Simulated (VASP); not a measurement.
# In in VASP: single point with PBE

Aim: the single point of In with PBE.

Program: VASP 6.6.1. These are calculated values, not measurements. Logs are shortened: lines on timing, memory, paths and dates and some standing lists are left out, and cuts for length are marked.

## Step 1: The cell of the first run

The cell holds a sublattice, 1 atom: a = 3.988 Å, b = 3.988 Å, c = 3.988 Å, α = 90.00°, β = 90.00°, γ = 90.00°.

## Step 2: Single point, PBE

The input, INCAR:

```
PREC     = Accurate       # precision mode
ENCUT    = 400            # plane-wave cutoff, eV
EDIFF    = 1E-6           # SCF threshold, eV
ISMEAR   = 0              # smearing method
SIGMA    = 0.1            # smearing width, eV
LREAL    = False          # projectors in reciprocal space
LASPH    = True           # aspherical terms in the spheres
NELM     = 120            # most SCF steps
ALGO     = Normal         # electronic algorithm
ISIF     = 2              # what is computed and relaxed
LWAVE    = False          # write WAVECAR
LCHARG   = False          # write CHGCAR
GGA      = PE             # functional
NBANDS   = 12             # bands
GGA_COMPAT= False
```

The input, KPOINTS:

```
regular mesh
0
Gamma
  8 8 8
```

The input, POSCAR:

```
In
1.0
    3.9880000000      0.0000000000      0.0000000000
    0.0000000000      3.9880000000      0.0000000000
    0.0000000000      0.0000000000      3.9880000000
In
1
Direct
    0.0000000000      0.0000000000      0.0000000000
```

Potentials or basis: VASP PAW PBE potentials, release 64 (In_d).

Run with:

```sh
$ cat potpaw_PBE.64/In_d/POTCAR > POTCAR
$ mpirun -np 1 vasp_std > vasp.out
```

OUTCAR:

```text
PREC = Accurate
   ENCUT = 400
   EDIFF = 1E-6
   ISMEAR = 0
   LREAL = False
   LASPH = True
   NELM = 120
   ISIF = 2
   GGA = PE

 ion  position               nearest neighbor table
   1  0.000  0.000  0.000-

  LATTYP: Found a simple cubic cell.
 ALAT       =     3.9880000000

  Lattice vectors:

 A1 = (   3.9880000000,   0.0000000000,   0.0000000000)
 A2 = (   0.0000000000,   3.9880000000,   0.0000000000)
 A3 = (   0.0000000000,   0.0000000000,   3.9880000000)

Analysis of symmetry for initial positions (statically):
=====================================================================
 Subroutine PRICEL returns:
 Original cell was already a primitive cell.

 Routine SETGRP: Setting up the symmetry group for a
 simple cubic supercell.

 Subroutine GETGRP returns: Found 48 space group operations
 (whereof 48 operations were pure point group operations)
 out of a pool of 48 trial point group operations.

The static configuration has the point symmetry O_h .

Analysis of symmetry for dynamics (positions and initial velocities):
=====================================================================
 Subroutine PRICEL returns:
 Original cell was already a primitive cell.

 Routine SETGRP: Setting up the symmetry group for a
 simple cubic supercell.

 Subroutine GETGRP returns: Found 48 space group operations
 (whereof 48 operations were pure point group operations)
 out of a pool of 48 trial point group operations.

The dynamic configuration has the point symmetry O_h .

 Subroutine INISYM returns: Found 48 space group operations
 (whereof 48 operations are pure point group operations),
 and found     1 'primitive' translations

----------------------------------------------------------------------------------------

                                     Primitive cell

  volume of cell :      63.4257

  direct lattice vectors                    reciprocal lattice vectors
     3.988000000  0.000000000  0.000000000     0.250752257  0.000000000  0.000000000
     0.000000000  3.988000000  0.000000000     0.000000000  0.250752257  0.000000000
     0.000000000  0.000000000  3.988000000     0.000000000  0.000000000  0.250752257

  length of vectors
     3.988000000  3.988000000  3.988000000     0.250752257  0.250752257  0.250752257

  position of ions in fractional coordinates (direct lattice)
     0.000000000  0.000000000  0.000000000

  ion indices of the primitive-cell ions
   primitive index   ion index
                 1           1

----------------------------------------------------------------------------------------

 KPOINTS: regular mesh

Automatic generation of k-mesh.
 Grid dimensions read from file:
 generate k-points for:    8    8    8

 Generating k-lattice:

  Cartesian coordinates                     Fractional coordinates (reciprocal lattice)
     0.031344032  0.000000000  0.000000000     0.125000000  0.000000000  0.000000000
     0.000000000  0.031344032  0.000000000     0.000000000  0.125000000  0.000000000
     0.000000000  0.000000000  0.031344032     0.000000000  0.000000000  0.125000000

  Length of vectors
     0.031344032  0.031344032  0.031344032

  Shift w.r.t. Gamma in fractional coordinates (k-lattice)
     0.000000000  0.000000000  0.000000000

 Subroutine IBZKPT returns following result:
 ===========================================

 Found     35 irreducible k-points:

 Following reciprocal coordinates:
            Coordinates               Weight
  0.000000  0.000000  0.000000      1.000000
  0.125000  0.000000  0.000000      6.000000
  0.250000  0.000000  0.000000      6.000000
  0.375000  0.000000  0.000000      6.000000
  0.500000  0.000000  0.000000      3.000000
  0.125000  0.125000  0.000000     12.000000
[... 16 lines left out ...]
  0.375000  0.375000  0.125000     24.000000
  0.500000  0.375000  0.125000     24.000000
 [... further k-points ...]
   k-points           NKPTS =     35   k-points in BZ     NKDIM =     35   number of bands    NBANDS=     12
   number of dos      NEDOS =    301   number of ions     NIONS =      1
   total plane-waves  NPLWV =  21952
   dimension x,y,z NGX =    28 NGY =   28 NGZ =   28
   dimension x,y,z NGXF=    56 NGYF=   56 NGZF=   56
   ions per type =               1
   NGX,Y,Z   is equivalent  to a cutoff of  11.67, 11.67, 11.67 a.u.
   NGXF,Y,Z  is equivalent  to a cutoff of  23.34, 23.34, 23.34 a.u.
 SYSTEM =  unknown system
   PREC   = accura    normal or accurate (medium, high low for compatibility)
   ISTART =      0    job   : 0-new  1-cont  2-samecut
   ICHARG =      2    charge: 1-file 2-atom 10-const
   ISPIN  =      1    spin polarized calculation?
   LNONCOLLINEAR =      F non collinear calculations
   LSORBIT =      F    spin-orbit coupling
   LASPH  =      T    aspherical Exc in radial PAW
   ENCUT  =  400.0 eV  29.40 Ry    5.42 a.u.   6.50  6.50  6.50*2*pi/ulx,y,z
   NELM   =    120;   NELMIN=  2; NELMDL= -5     # of ELM steps
   EDIFF  = 0.1E-05   stopping-criterion for ELM
   LREAL  =      F    real-space projection
   EDIFFG = 0.1E-04   stopping-criterion for IOM
   NSW    =      0    number of steps for IOM
   IBRION =     -1    ionic relax: 0-MD 1-quasi-New 2-CG
   NFREE  =      0    steps in history (QN), initial steepest desc. (CG)
   ISIF   =      2    stress and relaxation
   ISYM   =      2    0-nonsym 1-usesym 2-fastsym
   POTIM  = 0.5000    time-step for ionic-motion
   TEBEG  =    0.0;   TEEND  =   0.0 temperature during run
   PSTRESS=    0.0 pullay stress
   NELECT =      13.0000    total number of electrons
   NUPDOWN=      -1.0000    fix difference up-down
   EMIN   =  10.00;   EMAX   =-10.00  energy-range for DOS
   EFERMI =   0.00;   METHOD = LEGACY
   ISMEAR =     0;   SIGMA  =   0.10  broadening in eV -4-tet -1-fermi 0-gaus
   EFERMI_NEDOS =   21; number of points for ismear=-14 and -15
   IALGO  =     38    algorithm
   IMIX   =      4    mixing-type and parameters
     AMIX     =   0.40;   BMIX     =  1.00
     AMIX_MAG =   1.60;   BMIX_MAG =  1.00
  volume/ion in A,a.u.               =      63.43       428.02
  Fermi-wavevector in a.u.,A,eV,Ry     =   0.965237  1.824034 12.676319  0.931683
  Thomas-Fermi vector in A             =   2.094937
   LORBIT       =      0    0 simple, 1 ext, 2 COOP (PROOUT), +10 PAW based schemes
   GGA     = PE    functional components
   LHFCALC =     F    Hartree Fock is set to
   AEXX    =    0.0000 exact exchange contribution
   IVDW    =     0    specifies the selected vdW correction
   LEPSILON=     F    determine dielectric tensor
   LRPA    =     F    only Hartree local field effects (RPA)
 non-spin polarized calculation
 Gauss-broadening in eV      SIGMA  =   0.10
  energy-cutoff  :      400.00
  volume of cell :       63.43
 maximum number of plane-waves:      1189
 NGX is ok and might be reduce to    28
   NGX = 13   NGY = 13   NGZ = 13

 number of electron      13.0000022 magnetization

 Free energy of the ion-electron system (eV)
  ---------------------------------------------------
  ext. energy  EPLUGINS =         0.00000000
  ---------------------------------------------------
  free energy    TOTEN  =        -1.70578634 eV

  energy without entropy =       -1.70182945  energy(sigma->0) =       -1.70380790

 E-fermi :   1.2181     XC(G=0):  -6.6146

 val. band max:        1.1953858539   @ k =   0.5000   0.5000   0.1250
 cond. band min:       1.2763470538   @ k =   0.5000   0.3750   0.2500
 fundamental gap:      0.0809611999
 Fermi energy:         1.2180692007

 k-point     1 :       0.0000    0.0000    0.0000
  band No.  band energies     occupation
      1     -13.7577      2.00000
      2     -13.7577      2.00000
      3     -13.6881      2.00000
      4     -13.6881      2.00000
      5     -13.6881      2.00000
      6      -4.9107      2.00000
      7       4.8013      0.00000
      8       4.8013      0.00000
      9       4.8013      0.00000
     10       6.7139      0.00000
     11       7.8010      0.00000
     12       7.8010      0.00000

 k-point     2 :       0.1250    0.0000    0.0000
  band No.  band energies     occupation
      1     -13.7573      2.00000
      2     -13.7489      2.00000
      3     -13.6907      2.00000
      4     -13.6907      2.00000
      5     -13.6880      2.00000
      6      -4.7919      2.00000
      7       3.5123      0.00000
      8       4.9146      0.00000
      9       4.9146      0.00000
     10       7.1154      0.00000
     11       7.9268      0.00000
     12       9.0872      0.00000

 k-point     3 :       0.2500    0.0000    0.0000
  band No.  band energies     occupation
      1     -13.7563      2.00000
      2     -13.7278      2.00000
      3     -13.6968      2.00000
      4     -13.6968      2.00000
      5     -13.6874      2.00000
      6      -4.4572      2.00000
      7       1.7762      0.00000
      8       5.2205      0.00000
      9       5.2205      0.00000
     10       7.5749      0.00000
     11       8.2982      0.00000
     12      11.1700      0.00000

 k-point     4 :       0.3750    0.0000    0.0000
  band No.  band energies     occupation
      1     -13.7554      2.00000
      2     -13.7066      2.00000
      3     -13.7029      2.00000
      4     -13.7029      2.00000
      5     -13.6869      2.00000
      6      -4.0112      2.00000
      7       0.4307      2.00000
      8       5.5932      0.00000
      9       5.5932      0.00000
     10       8.2578      0.00000
     11       8.8748      0.00000
     12      10.4556      0.00000

 k-point     5 :       0.5000    0.0000    0.0000
  band No.  band energies     occupation
      1     -13.7550      2.00000
      2     -13.7055      2.00000
      3     -13.7055      2.00000
      4     -13.6979      2.00000
      5     -13.6868      2.00000
      6      -3.7641      2.00000
      7      -0.1225      2.00000
      8       5.7781      0.00000
      9       5.7781      0.00000
     10       9.0421      0.00000
     11       9.3224      0.00000
     12       9.4282      0.00000
[... 228 lines left out ...]
      1     -13.7287      2.00000
      2     -13.7132      2.00000
      3     -13.7051      2.00000
      4     -13.6983      2.00000
      5     -13.6921      2.00000
      6      -3.4482      2.00000
      7       1.0284      1.99269
      8       2.8262      0.00000
      9       4.8494      0.00000
     10       7.0300      0.00000
     11       9.2329      0.00000
     12      10.5515      0.00000

 k-point    22 :       0.5000    0.2500    0.1250
  band No.  band energies     occupation
      1     -13.7279      2.00000
      2     -13.7160      2.00000
      3     -13.7077      2.00000
      4     -13.6980      2.00000
      5     -13.6836      2.00000
      6      -3.2047      2.00000
      7       0.4788      2.00000
      8       3.0766      0.00000
      9       5.0767      0.00000
     10       6.5053      0.00000
     11       8.8407      0.00000
     12      10.7237      0.00000

 k-point    23 :       0.3750    0.3750    0.1250
  band No.  band energies     occupation
      1     -13.7211      2.00000
      2     -13.7204      2.00000
      3     -13.7045      2.00000
      4     -13.7044      2.00000
      5     -13.6773      2.00000
      6      -3.0110      2.00000
      7       1.4668      0.00044
      8       1.5117      0.00003
      9       5.2520      0.00000
     10       5.7624      0.00000
     11       9.5923      0.00000
     12      10.0757      0.00000

 k-point    24 :       0.5000    0.3750    0.1250
  band No.  band energies     occupation
      1     -13.7236      2.00000
      2     -13.7189      2.00000
      3     -13.7070      2.00000
      4     -13.7042      2.00000
      5     -13.6699      2.00000
      6      -2.7702      2.00000
      7       0.9408      1.99991
      8       1.7431      0.00000
      9       5.2234      0.00000
     10       5.4701      0.00000
     11       9.3942      0.00000
     12      10.1857      0.00000

 [... further k-points ...]

------------------------ aborting loop because EDIFF is reached ----------------------------------------

  FORCE on cell =-STRESS in cart. coord.  units (eV):
  Direction    XX          YY          ZZ          XY          YZ          ZX
  --------------------------------------------------------------------------------------
  -------------------------------------------------------------------------------------
  Total       -1.3715942     -1.3715942     -1.3715942     -0.0000000      0.0000000     -0.0000000
  in kB      -34.6474088    -34.6474088    -34.6474088     -0.0000000      0.0000000     -0.0000000
  external PRESSURE =     -34.6474088 kB  Pullay stress =       0.0000000 kB

 VOLUME and BASIS-vectors are now :
 -----------------------------------------------------------------------------
  energy-cutoff  :      400.00
  volume of cell :       63.43
      direct lattice vectors                 reciprocal lattice vectors
     3.988000000  0.000000000  0.000000000     0.250752257  0.000000000  0.000000000
     0.000000000  3.988000000  0.000000000     0.000000000  0.250752257  0.000000000
     0.000000000  0.000000000  3.988000000     0.000000000  0.000000000  0.250752257

 POSITION                                       TOTAL-FORCE (eV/Angst)
 -----------------------------------------------------------------------------------
      0.00000      0.00000      0.00000         0.000000      0.000000      0.000000
 -----------------------------------------------------------------------------------
    total drift:                               -0.000000     -0.000000     -0.000000

  FREE ENERGIE OF THE ION-ELECTRON SYSTEM (eV)
  ---------------------------------------------------
  free  energy   TOTEN  =        -1.7057863438 eV

  energy  without entropy=       -1.7018294527  energy(sigma->0) =       -1.70380790
```

Run time: 12 s. Hardware: 1 thread of Intel Xeon Platinum 8259CL at 2.50GHz (Skylake/Cascade Lake), shared host; peak memory 0.16 GiB.

What came out:

| Quantity | Value |
| --- | --- |
| Free energy | -1.7058 eV |
| Pressure | -3.5 GPa |
| Band gap on the k mesh | zero (an odd number of electrons rules out a gap without spin polarisation) |

Levels at points of the mesh, in eV from the Fermi level:
| k point | band 4 | band 5 | band 6 | band 7 | band 8 | band 9 |
| --- | --- | --- | --- | --- | --- | --- |
| (0.00, 0.00, 0.00) | -14.91 | -14.91 | -6.13 | 3.58 | 3.58 | 3.58 |
| (0.50, 0.00, 0.00) | -14.92 | -14.90 | -4.98 | -1.34 | 4.56 | 4.56 |
| (0.50, 0.50, 0.00) | -14.92 | -14.88 | -3.86 | -0.14 | -0.14 | 3.34 |
| (0.50, 0.50, 0.50) | -14.88 | -14.88 | -2.75 | 0.94 | 0.94 | 0.94 |

Caveat: spin-orbit coupling is left out, which moves the levels of the heavy elements.
